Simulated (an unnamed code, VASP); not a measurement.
# Al2Cu: VASP beside the unnamed code

INCAR

```
SYSTEM = Al2Cu
PREC     = Accurate       ! precision mode
ENCUT    = 520            ! plane-wave cutoff, eV
EDIFF    = 1E-7           ! SCF threshold, eV
ISMEAR   = 0              ! smearing method
SIGMA    = 0.15           ! smearing width, eV
LREAL    = .False.        ! projectors in reciprocal space
LASPH    = .True.         ! aspherical terms in the spheres
NELM     = 80             ! most SCF steps
ALGO     = Fast           ! electronic algorithm
ISIF     = 2              ! what is computed and relaxed
LWAVE    = .False.        ! write WAVECAR
LCHARG   = .False.        ! write CHGCAR
GGA      = PE             ! functional
NBANDS   = 26             ! bands
```

The input KPOINTS:

```
Automatic mesh
0
Gamma
  10 10 10
  0 0 0
```

Contents of POSCAR:

```
Al2Cu
1.0
   -3.1472000000      3.1472000000      2.3680500000
    3.1472000000     -3.1472000000      2.3680500000
    3.1472000000      3.1472000000     -2.3680500000
Al Cu
4 2
Direct
    0.1587211657      0.6587211657      0.8174423314
    0.6587211657      0.8412788343      0.5000000000
    0.8412788343      0.3412788343      0.1825576686
    0.3412788343      0.1587211657      0.5000000000
    0.7500000000      0.7500000000      0.0000000000
    0.2500000000      0.2500000000      0.0000000000
```

Input for the unnamed code:

```yaml
crystal:
  lattice:
    - [-3.1472, 3.1472, 2.36805]
    - [3.1472, -3.1472, 2.36805]
    - [3.1472, 3.1472, -2.36805]
  atoms:
    - { symbol: Al, position: [0.1587211657, 0.6587211657, 0.8174423314] }
    - { symbol: Al, position: [0.6587211657, 0.8412788343, 0.5] }
    - { symbol: Al, position: [0.8412788343, 0.3412788343, 0.1825576686] }
    - { symbol: Al, position: [0.3412788343, 0.1587211657, 0.5] }
    - { symbol: Cu, position: [0.75, 0.75, 0.0] }
    - { symbol: Cu, position: [0.25, 0.25, 0.0] }
basis:
  ecutwfc: 520.0
kpoints:
  mp_grid: { grid: [10, 10, 10] }
hamiltonian:
  xc: pbe
  pseudopotentials: { kind: paw, paw: { folder: soft_1 } }
scf:
  occupations: { method: gaussian, width: 0.15 }
output:
  forces: true
  stress: true
  eigenvalues: true
```

Alike in both runs: task single point; functional PBE; k mesh 10 × 10 × 10; occupations gaussian, width 0.15 eV; no spin polarisation.

```csv
,VASP,unnamed code
version,VASP 6.6.1,unnamed code
potentials or method,"VASP PAW PBE potentials, release 64 (Al, Cu)","scalar-relativistic, plane waves, PAW"
plane-wave cutoff (eV),520,520
valence electrons in the cell,34,50
```

```tsv
	VASP	unnamed code	unnamed code less VASP
gap on the k mesh at the Fermi level (eV)	none	none	-
pressure (GPa)	-3.8	-3.9	-0.16
traceless stress, the component that is largest in VASP (GPa)	6.12	6.13	+0.010
rms of the force components (eV/Å)	0.063	0.061	-0.0020
```

Atom by atom the forces differ by 0.002 eV/Å (rms over components). A gap of «none» marks a metal or a gap that the smearing closes. VASP's potentials hold 34 valence electrons a cell and the unnamed code's 50, so a difference there can come from the potentials and not from the codes.

Run times:

- unnamed code: 3.8 s of wall time on 4 threads of an Intel Xeon 6975P-C (Granite Rapids), started by `dft run input.yaml --threads 4 --pin off --max-ram 8192MiB --backend cpu --events-out ev --progress --plain --runs-dir out`.

Each run was timed once on a host shared with other jobs, which can slow it. A run may also have computed things that aren't shown. The unnamed code was a development build.
